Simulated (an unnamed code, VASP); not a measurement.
# TiNi: VASP beside the unnamed code

```xyz
2
Lattice="3.0467 0.0000 0.0000 0.0000 3.0467 0.0000 0.0000 0.0000 3.0467" Properties=species:S:1:pos:R:3 pbc="T T T"
Ti    1.5233    1.5233    1.5233
Ni    0.0000    0.0000    0.0000
```

Change from the starting cell: volume scaled by 1.06, PAW files.

Alike in both runs: task electric field gradients; functional r2SCAN; k mesh 14 × 14 × 14; occupations fermi-dirac, width 0.05 eV; no spin polarisation.

|  | VASP | unnamed code |
| --- | --- | --- |
| version | VASP 6.6.1 | unnamed code |
| potentials or method | VASP PAW PBE potentials, release 64 (Ti_sv, Ni) | PAW with the unnamed code's default frozen-core files, scalar-relativistic |
| plane-wave cutoff (eV) | 520 | 500 |
| valence electrons in the cell | 22 | 30 |

The unnamed code gave:

- pressure (GPa): -8.9

Q: Which values does VASP return?

A: Pressure (GPa): -8.4.

VASP's potentials were made for PBE, not for r2SCAN. VASP's potentials hold 22 valence electrons a cell and the unnamed code's 30, so a difference there can come from the potentials and not from the codes.

How long it took:

- unnamed code: 7.8 s of wall time on 1 thread (processor not recorded), started by `dft run input.yaml --threads 1 --pin off --max-ram 2048MiB --backend cpu --events-out ev --progress --plain --runs-dir out`.

Each time is that of a single run on a shared host, so it is rough. A run may also have computed things that aren't shown. The unnamed code was a development build. These times show the scale of the cost.
